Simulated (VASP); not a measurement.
Set up this calculation in VASP 6.6.1, as the native input.

| Item | Value |
| --- | --- |
| Task | single point |
| Functional | r2SCAN |
| Potentials or basis | VASP PAW PBE potentials, release 64 (Na_pv, Cl) |
| Cutoff | 520 eV |
| k mesh | 12 × 12 × 6 |
| Occupations | gaussian, width 0.1 eV |
| Spin | no spin polarisation |
| Dipole correction | no |
| Further INCAR settings | ALGO = Normal; EDIFF = 1e-07; NBANDS = 22 |

Crystal: Na3Cl.

```
CELL_PARAMETERS angstrom
3.49566 0.00000 0.00000
0.00000 3.49566 0.00000
0.00000 0.00000 8.94289
ATOMIC_POSITIONS crystal
Na 0.00000 0.00000 0.50000
Na 0.50000 0.50000 0.81672
Na 0.50000 0.50000 0.18328
Cl 0.00000 0.00000 0.00000
```

This cell differs from its parent crystal: strained.

These files were run (other wordings do the same):

POSCAR

```
Na3Cl
1.0
    3.4956553533      0.0000000000      0.0000000000
    0.0000000000      3.4956553533      0.0000000000
    0.0000000000      0.0000000000      8.9428877741
Na Cl
3 1
Direct
    0.0000000000      0.0000000000      0.5000000000
    0.5000000000      0.5000000000      0.8167228728
    0.5000000000      0.5000000000      0.1832771272
    0.0000000000      0.0000000000      0.0000000000
```

INCAR.step1

```
SYSTEM = Na3Cl
  PREC = Accurate
  ENCUT = 520
  ISMEAR = 0
  SIGMA = 0.1
  LREAL = .False.
  LASPH = .True.
  NELM = 100
  NBANDS = 22
  GGA = PE
  ALGO = Normal
  EDIFF = 1E-4
  LWAVE = .True.
  LCHARG = .False.
```

INCAR.step2

```
SYSTEM = Na3Cl
  PREC = Accurate
  ENCUT = 520
  EDIFF = 1E-7
  ISMEAR = 0
  SIGMA = 0.1
  LREAL = .False.
  LASPH = .True.
  NELM = 100
  ALGO = Normal
  ISIF = 2
  LWAVE = .False.
  LCHARG = .True.
  METAGGA = R2SCAN
  LMIXTAU = .True.
  LELF = .True.
  LVHAR = .True.
  NBANDS = 22
  ISTART = 1
```

KPOINTS

```
Automatic mesh
0
Gamma
  12 12 6
  0 0 0
```

Potentials or basis: VASP PAW PBE potentials, release 64 (Na_pv, Cl).

Command:

```bash
$ cat potpaw_PBE.64/Na_pv/POTCAR potpaw_PBE.64/Cl/POTCAR > POTCAR
$ cp INCAR.step1 INCAR
$ mpirun -np 1 vasp_std > vasp.out
$ cp INCAR.step2 INCAR
$ mpirun -np 1 vasp_std > vasp.out
```

Results of the run:

```yaml
Pressure: 0.8 GPa
Largest_force: 0.071 eV/Å
Band_gap_on_the_k_mesh: zero (bands 14 and 15 overlap by 4.05 eV)
```

Caveat: the cell differs from its parent crystal (strained); the PAW data sets were made with another functional, which shifts forces and pressure a little.

Run time: 12 min on 1 thread of AMD EPYC 9R45 96-Core Processor (Zen 5), with other jobs on the host, peak memory 0.34 GiB.
